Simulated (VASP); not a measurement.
# SrO (Fm-3m) in VASP: single point with PBE

Aim: the single point of SrO with PBE.

Everything below comes from runs of VASP 6.6.1. Logs are shortened: lines on timing, memory, paths and dates and some standing lists are left out, and cuts for length are marked.

### 1 The cell of the first run

The structure is cubic, space group Fm-3m (No. 225). Conventional cell: a = 5.195 Å, b = 5.195 Å, c = 5.195 Å, α = 90.00°, β = 90.00°, γ = 90.00°. Within 3.4 Å of Sr (site symmetry m-3m) lie 6 O at 2.60 Å. O (site symmetry m-3m) has 6 Sr at 2.60 Å within 3.4 Å.

### 2 Single point, PBE

Contents of INCAR:

```
PREC = Accurate ; ENCUT = 600
EDIFF = 1E-6 ; ISMEAR = 0
SIGMA = 0.02 ; LREAL = F
LASPH = T ; NELM = 120
ALGO = Normal ; ISIF = 2
LWAVE = F ; LCHARG = F
GGA = PE ; NBANDS = 15
GGA_COMPAT = F
```

Contents of KPOINTS:

```
regular mesh
0
Gamma
  8 8 8
```

Contents of POSCAR:

```
SrO
1.0
    0.0000000000      2.5975406562      2.5975406562
    2.5975406562      0.0000000000      2.5975406562
    2.5975406562      2.5975406562      0.0000000000
Sr O
1 1
Direct
    0.0000000000      0.0000000000      0.0000000000
    0.5000000000      0.5000000000      0.5000000000
```

Potentials or basis: VASP PAW PBE potentials, release 64 (Sr_sv, O).

The run is started by

```bash
$ cat potpaw_PBE.64/Sr_sv/POTCAR potpaw_PBE.64/O/POTCAR > POTCAR
$ mpirun -np 1 vasp_std > vasp.out
```

OUTCAR:

```text
PREC = Accurate
   ENCUT = 600
   EDIFF = 1E-6
   ISMEAR = 0
   LREAL = F
   LASPH = T
   NELM = 120
   ISIF = 2
   GGA = PE

 ion  position               nearest neighbor table
   1  0.000  0.000  0.000-   2 2.60   2 2.60   2 2.60   2 2.60   2 2.60   2 2.60
   2  0.500  0.500  0.500-   1 2.60   1 2.60   1 2.60   1 2.60   1 2.60   1 2.60

  LATTYP: Found a face centered cubic cell.
 ALAT       =     5.1950813124

  Lattice vectors:

 A1 = (   0.0000000000,   2.5975406562,   2.5975406562)
 A2 = (   2.5975406562,   0.0000000000,   2.5975406562)
 A3 = (   2.5975406562,   2.5975406562,   0.0000000000)

Analysis of symmetry for initial positions (statically):
=====================================================================
 Subroutine PRICEL returns:
 Original cell was already a primitive cell.

 Routine SETGRP: Setting up the symmetry group for a
 face centered cubic supercell.

 Subroutine GETGRP returns: Found 48 space group operations
 (whereof 48 operations were pure point group operations)
 out of a pool of 48 trial point group operations.

The static configuration has the point symmetry O_h .

Analysis of symmetry for dynamics (positions and initial velocities):
=====================================================================
 Subroutine PRICEL returns:
 Original cell was already a primitive cell.

 Routine SETGRP: Setting up the symmetry group for a
 face centered cubic supercell.

 Subroutine GETGRP returns: Found 48 space group operations
 (whereof 48 operations were pure point group operations)
 out of a pool of 48 trial point group operations.

The dynamic configuration has the point symmetry O_h .

 Subroutine INISYM returns: Found 48 space group operations
 (whereof 48 operations are pure point group operations),
 and found     1 'primitive' translations

----------------------------------------------------------------------------------------

                                     Primitive cell

  volume of cell :      35.0523

  direct lattice vectors                    reciprocal lattice vectors
     0.000000000  2.597540656  2.597540656    -0.192489769  0.192489769  0.192489769
     2.597540656  0.000000000  2.597540656     0.192489769 -0.192489769  0.192489769
     2.597540656  2.597540656  0.000000000     0.192489769  0.192489769 -0.192489769

  length of vectors
     3.673477225  3.673477225  3.673477225     0.333402059  0.333402059  0.333402059

  position of ions in fractional coordinates (direct lattice)
     0.000000000  0.000000000  0.000000000
     0.500000000  0.500000000  0.500000000
[... 89 lines left out ...]
   NUPDOWN=      -1.0000    fix difference up-down
   EMIN   =  10.00;   EMAX   =-10.00  energy-range for DOS
   EFERMI =   0.00;   METHOD = LEGACY
   ISMEAR =     0;   SIGMA  =   0.02  broadening in eV -4-tet -1-fermi 0-gaus
   EFERMI_NEDOS =   21; number of points for ismear=-14 and -15
   IALGO  =     38    algorithm
   IMIX   =      4    mixing-type and parameters
     AMIX     =   0.40;   BMIX     =  1.00
     AMIX_MAG =   1.60;   BMIX_MAG =  1.00
  volume/ion in A,a.u.               =      17.53       118.27
  Fermi-wavevector in a.u.,A,eV,Ry     =   1.260499  2.381998 21.617719  1.588857
  Thomas-Fermi vector in A             =   2.394005
   LORBIT       =      0    0 simple, 1 ext, 2 COOP (PROOUT), +10 PAW based schemes
   GGA     = PE    functional components
   LHFCALC =     F    Hartree Fock is set to
   AEXX    =    0.0000 exact exchange contribution
   IVDW    =     0    specifies the selected vdW correction
   LEPSILON=     F    determine dielectric tensor
   LRPA    =     F    only Hartree local field effects (RPA)
 non-spin polarized calculation
 Gauss-broadening in eV      SIGMA  =   0.02
  energy-cutoff  :      600.00
  volume of cell :       35.05
 maximum number of plane-waves:      1211
 NGX is ok and might be reduce to    30

 number of electron      16.0000000 magnetization

 Free energy of the ion-electron system (eV)
  ---------------------------------------------------
  ext. energy  EPLUGINS =         0.00000000
  ---------------------------------------------------
  free energy    TOTEN  =       -12.05629402 eV

  energy without entropy =      -12.05629402  energy(sigma->0) =      -12.05629402

 E-fermi :   1.7276     XC(G=0):  -9.8815

 val. band max:        1.5190249784   @ k =   0.0000   0.0000   0.0000
 cond. band min:       4.8006261897   @ k =   0.5000   0.5000   0.0000
 fundamental gap:      3.2816012113
 Fermi energy:         1.7276369789

 k-point     1 :       0.0000    0.0000    0.0000
  band No.  band energies     occupation
      1     -30.9789      2.00000
      2     -13.5321      2.00000
      3     -12.6472      2.00000
      4     -12.6472      2.00000
      5     -12.6472      2.00000
      6       1.5190      2.00000
      7       1.5190      2.00000
      8       1.5190      2.00000
      9       5.2865      0.00000
     10       7.6617      0.00000
     11       7.6617      0.00000
     12       7.6617      0.00000
     13       9.7604      0.00000
     14       9.7604      0.00000
[... 401 lines left out ...]
      2     -14.7030      2.00000
      3     -12.9978      2.00000
      4     -12.8533      2.00000
      5     -11.8028      2.00000
      6      -0.0186      2.00000
      7       0.6840      2.00000
      8       0.7477      2.00000
      9       7.7744      0.00000
     10       8.1291      0.00000
     11      10.5699      0.00000
     12      10.8181      0.00000
     13      12.8264      0.00000
     14      14.1247      0.00000
     15      14.4930      0.00000

 [... further k-points ...]

------------------------ aborting loop because EDIFF is reached ----------------------------------------

  FORCE on cell =-STRESS in cart. coord.  units (eV):
  Direction    XX          YY          ZZ          XY          YZ          ZX
  --------------------------------------------------------------------------------------
  -------------------------------------------------------------------------------------
  Total        0.0914690      0.0914690      0.0914690      0.0000000      0.0000000      0.0000000
  in kB        4.1808791      4.1808791      4.1808791      0.0000000      0.0000000      0.0000000
  external PRESSURE =       4.1808791 kB  Pullay stress =       0.0000000 kB

 VOLUME and BASIS-vectors are now :
 -----------------------------------------------------------------------------
  energy-cutoff  :      600.00
  volume of cell :       35.05
      direct lattice vectors                 reciprocal lattice vectors
     0.000000000  2.597540656  2.597540656    -0.192489769  0.192489769  0.192489769
     2.597540656  0.000000000  2.597540656     0.192489769 -0.192489769  0.192489769
     2.597540656  2.597540656  0.000000000     0.192489769  0.192489769 -0.192489769

 POSITION                                       TOTAL-FORCE (eV/Angst)
 -----------------------------------------------------------------------------------
      0.00000      0.00000      0.00000        -0.000000      0.000000      0.000000
      2.59754      2.59754      2.59754         0.000000      0.000000     -0.000000
 -----------------------------------------------------------------------------------
    total drift:                                0.000000      0.000000      0.000000

  FREE ENERGIE OF THE ION-ELECTRON SYSTEM (eV)
  ---------------------------------------------------
  free  energy   TOTEN  =       -12.0562940177 eV

  energy  without entropy=      -12.0562940177  energy(sigma->0) =      -12.05629402
```

OSZICAR:

```text
N       E                     dE             d eps       ncg     rms          rms(c)
DAV:   1     0.776893361165E+02    0.77689E+02   -0.92887E+03   870   0.117E+03
DAV:   2    -0.105237082112E+02   -0.88213E+02   -0.79685E+02  1201   0.237E+02
DAV:   3    -0.141840201864E+02   -0.36603E+01   -0.36397E+01  1175   0.430E+01
DAV:   4    -0.142519541559E+02   -0.67934E-01   -0.67926E-01  1029   0.564E+00
DAV:   5    -0.142541227885E+02   -0.21686E-02   -0.21686E-02  1128   0.717E-01    0.156E+01
DAV:   6    -0.122162257059E+02    0.20379E+01   -0.67928E+00   884   0.193E+01    0.183E+01
DAV:   7    -0.120658113787E+02    0.15041E+00   -0.32084E-01   996   0.499E+00    0.106E+01
DAV:   8    -0.120545041411E+02    0.11307E-01   -0.12325E-01  1094   0.353E+00    0.382E-01
DAV:   9    -0.120556690025E+02   -0.11649E-02   -0.61562E-03  1063   0.502E-01    0.236E-01
DAV:  10    -0.120561195116E+02   -0.45051E-03   -0.45407E-04   975   0.204E-01    0.915E-02
DAV:  11    -0.120562751953E+02   -0.15568E-03   -0.16179E-04   905   0.950E-02    0.280E-02
DAV:  12    -0.120562940393E+02   -0.18844E-04   -0.28934E-05   933   0.397E-02    0.257E-02
DAV:  13    -0.120562940177E+02    0.21554E-07   -0.18467E-06   996   0.119E-02
   1 F= -.12056294E+02 E0= -.12056294E+02  d E =-.371639E-51
```

stdout:

```text
POSCAR found type information on POSCAR SrO
 POSCAR found :  2 types and       2 ions
 scaLAPACK will be used
 LDA part: xc-table for (Slater+PW92), standard interpolation
 POSCAR, INCAR and KPOINTS ok, starting setup
 FFT: planning ... GRIDC
 FFT: planning ... GRID_SOFT
 FFT: planning ... GRID
 WAVECAR not read
 entering main loop
```

Wall time 17 s (1 thread of Intel Xeon (Emerald Rapids), shared host); peak memory 0.18 GiB.

Results:

```
Free energy            : -12.0563 eV
Pressure               : 0.4 GPa
Band gap on the k mesh : 3.28 eV (least direct gap 3.39 eV)
```

A k mesh can miss the band edges.
